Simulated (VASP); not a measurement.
Wanted: the native input for a VASP 6.6.1 run.

- Task: single point
- Functional: PBEsol
- Dispersion: D3(BJ)
- Potentials or basis: VASP PAW PBE potentials, release 64 (Fe)
- Cutoff: 520 eV
- k mesh: 13 × 13 × 13
- Occupations: fermi-dirac, width 0.05 eV
- Spin: collinear spin, ferromagnetic start
- Starting moments: [3.0] μB
- Dipole correction: no
- Further INCAR settings: ALGO = Fast; EDIFF = 1e-06; NBANDS = 14

The structure of Fe lies in POSCAR:

```
Fe
1.0
    0.0000000000      1.9536499128      1.9538066803
    1.3817855788      0.0000000000      1.9538066803
    1.3817855788      1.9536499128      0.0000000000
Fe
1
Direct
    0.0000000000      0.0000000000      0.0000000000
```

One way to write it, as run:

INCAR

```
PREC = Accurate
ENCUT = 520
EDIFF = 1E-6
ISMEAR = -1
SIGMA = 0.05
LREAL = F
LASPH = T
NELM = 150
ALGO = Fast
ISIF = 2
LWAVE = F
LCHARG = T
ISPIN = 2
MAGMOM = 3
LORBIT = 11
LMAXMIX = 4
GGA = PS
IVDW = 12
LELF = T
LVHAR = T
NBANDS = 14
```

KPOINTS

```
Automatic mesh
0
Gamma
  13 13 13
```

Potentials or basis: VASP PAW PBE potentials, release 64 (Fe).

Run with:

```bash
$ cat potpaw_PBE.64/Fe/POTCAR > POTCAR
$ mpirun -np 1 vasp_std > vasp.out
```

Results of the run:

```json
{
 "Pressure": "-0.2 GPa",
 "Band gap on the k mesh": "zero (filled and empty bands overlap)",
 "Net moment": "2.03 μB per cell",
 "Site moments": "Fe +2.01 μB",
 "Valence electrons inside the program's atomic spheres": "Fe 7.44",
 "Dispersion energy per atom": "-0.358 eV"
}
```

Caveat: the PAW data sets were made with another functional, which shifts forces and pressure a little.

Run time: 64 s on 1 thread of Intel(R) Xeon(R) Platinum 8559C (Emerald Rapids), on a shared host, peak memory 0.21 GiB.
